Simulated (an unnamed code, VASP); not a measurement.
One calculation of ZrH2, two programs

```
Zr H
1.0
     0.00000    2.40923    2.40923
     2.40923    0.00000    2.40923
     2.40923    2.40923    0.00000
Zr H
1 2
Cartesian
  -0.0413 0.0069 -0.0045
  1.2176 1.2042 1.2156
  3.5711 3.5908 3.6315
```

Change from the starting cell: atoms moved at random, drawn with an rms of 0.05 Å.

Alike in both runs: task single point; functional PBEsol; k mesh 10 × 10 × 10; occupations fermi-dirac, width 0.05 eV; no spin polarisation.

```csv
,VASP,unnamed code
version,VASP 6.6.1,unnamed code
potentials or method,"VASP PAW PBE potentials, release 64 (Zr_sv, H), cutoff 520 eV","all-electron LAPW, scalar-relativistic"
```

The unnamed code gave:

| Property | Result |
| --- | --- |
| gap on the k mesh at the Fermi level (eV) | none |
| pressure (GPa) | -4.5 |
| traceless stress, the component that is largest in VASP (GPa) | -1.21 |
| rms of the force components (eV/Å) | 0.142 |

Task: Estimate VASP's values.

Result: gap on the k mesh at the Fermi level (eV): none; pressure (GPa): -4.5; traceless stress, the component that is largest in VASP (GPa): -1.22; rms of the force components (eV/Å): 0.143.

VASP's potentials were made for PBE, not for PBEsol. Atom by atom the forces differ by 0.001 eV/Å (rms over components). A gap of «none» marks a metal or a gap that the smearing closes. The unnamed code ran all-electron here, and VASP with PAW potentials.

Run times:

- unnamed code: 48 s of wall time on 2 threads of an Arm Neoverse V2, started by `dft run input.yaml --threads 2 --pin off --max-ram 8192MiB --backend cpu --events-out ev --progress --plain --runs-dir out`.

Each run was timed once on a host shared with other jobs, which can slow it. A time includes anything else that the run computed. The unnamed code was a development build.
